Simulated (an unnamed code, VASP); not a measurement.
**One calculation of Al3CoRu2, two programs**

```
CELL_PARAMETERS angstrom
-2.09237 3.62483 0.00034
-0.00080 0.00001 5.13104
6.27576 3.62404 -0.00100
ATOMIC_POSITIONS crystal
Al 0.00006 0.83609 0.33332
Al 0.49984 0.83595 0.83330
Al 0.49989 0.16404 0.16662
Al 0.00021 0.16384 0.66669
Al 0.00008 0.49989 0.00001
Al 0.49981 0.50011 0.49999
Co 0.50011 0.00006 0.50001
Co 0.99995 0.00000 0.00001
Ru 0.99995 0.32804 0.33336
Ru 0.50018 0.32799 0.83328
Ru 0.50005 0.67206 0.16668
Ru 0.99987 0.67194 0.66673
```

Change from the starting cell: cell x2, atoms moved at random (sigma 0.15 Å) and cell strained at random (1.5 %), then relaxed without symmetry.

Alike in both runs: functional PBE; k mesh 6 × 4 × 4; occupations gaussian, width 0.2 eV; no spin polarisation.

The unnamed code relaxed the structure, and its values are those at the end. VASP's run is a single point on that final structure, the one shown.

```csv
,VASP,unnamed code
version,VASP 6.6.1,unnamed code
potentials or method,"VASP PAW PBE potentials, release 64 (Al, Co, Ru_pv), cutoff 520 eV","scalar-relativistic, plane waves, PAW"
valence electrons in the cell,92,116
```

|  | VASP | unnamed code | unnamed code less VASP |
| --- | --- | --- | --- |
| gap on the k mesh at the Fermi level (eV) | none | none | - |
| pressure (GPa) | 0.1 | 0.1 | +0.03 |
| rms of the force components (eV/Å) | 0.006 | 0.005 | -0.0014 |

A gap of «none» marks a metal or a gap that the smearing closes. With one functional, cell and mesh, what is left measures potentials, basis and numerics. VASP's potentials hold 92 valence electrons a cell and the unnamed code's 116, so a difference there can come from the potentials and not from the codes.

Cost of the runs:

|  | unnamed code | VASP |
| --- | --- | --- |
| wall time | 101 s | not given |
| run on | 1 thread | 1 core |
| processor | AMD EPYC 9R45 (Zen 5) | Intel Xeon 6975P-C |
| launch command | `dft run input.yaml --threads 1 --pin off --max-ram 2560MiB --backend cpu --events-out ev --progress --plain --runs-dir out` | `mpirun -np 1 vasp_std > vasp.out` |

Each run was timed once on a host shared with other jobs, which can slow it. The unnamed code's time covers its whole relaxation, of 5 steps. The unnamed code was a development build. These times show the scale of the cost.
